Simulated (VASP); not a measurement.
Wanted: the native input for a VASP 6.6.1 run.

| Quantity | Value |
| --- | --- |
| Task | single point |
| Functional | PBE |
| Potentials or basis | VASP PAW PBE potentials, release 64 (Y_sv, Nb_sv, N) |
| Cutoff | 520 eV |
| k mesh | 6 × 6 × 4 |
| Occupations | gaussian, width 0.1 eV |
| Spin | collinear spin |
| Starting moments | [-0.01, -0.01, -0.01, 0.24, 0.0, 0.0, -0.02, 0.0] μB |
| Dipole correction | no |
| Further INCAR settings | ALGO = Normal; EDIFF = 1e-07; NBANDS = 47 |

The structure of Y3NbN4 lies in POSCAR:

```
Y3NbN4
1.0
    5.4190108500      0.0000000000      0.0000000000
   -2.7095054200      4.6930010600      0.0000000000
    0.0000000000      0.0000000000      5.6191650900
Y Nb N
3 1 4
Direct
    0.5000000000      0.0000000000      0.7528206000
    0.0000000000      0.5000000000      0.7528206000
    0.5000000000      0.5000000000      0.7528206000
    0.0000000000      0.0000000000      0.2553933200
    0.3333333300      0.6666666700      0.9870639200
    0.6666666700      0.3333333300      0.9870639200
    0.0000000000      0.0000000000      0.9905466800
    0.0000000000      0.0000000000      0.7848988700
```

The cell was generated, and may not be a known phase.

One way to write it, as run:

INCAR

```
PREC = Accurate
ENCUT = 520
EDIFF = 1E-7
ISMEAR = 0
SIGMA = 0.1
LREAL = F
LASPH = T
NELM = 150
ALGO = Normal
ISIF = 2
LWAVE = F
LCHARG = F
ISPIN = 2
MAGMOM = -0.01 -0.01 -0.01 0.24 0 0 -0.02 0
LORBIT = 11
LMAXMIX = 4
GGA = PE
NBANDS = 47
```

KPOINTS

```
regular mesh
0
Gamma
  6 6 4
```

Potentials or basis: VASP PAW PBE potentials, release 64 (Y_sv, Nb_sv, N).

Launch:

```sh
$ cat potpaw_PBE.64/Y_sv/POTCAR potpaw_PBE.64/Nb_sv/POTCAR potpaw_PBE.64/N/POTCAR > POTCAR
$ mpirun -np 1 vasp_std > vasp.out
```

Results of the run:

```
Pressure                                              : 37.7 GPa
Largest force                                         : 23.697 eV/Å
Band gap on the k mesh                                : zero (filled and empty bands overlap)
Net moment                                            : 0.00 μB per cell
Valence electrons inside the program's atomic spheres : Y 10.79; Nb 11.49; N 3.72, 4.30, 3.95 (each value once)
```

Caveat: the standard files for N, O and F lose accuracy on very short bonds; atoms lie so close that the PAW spheres overlap strongly, which falsifies energies and pressures; the stress differs along the axes, from 26 to 61 GPa; forces of over 1 eV/Å act on the atoms, so gaps and moduli don't describe the material at rest.

Run time: 5.6 min on 1 thread of Intel(R) Xeon(R) 6975P-C (Granite Rapids) (shared host), peak memory 0.45 GiB.
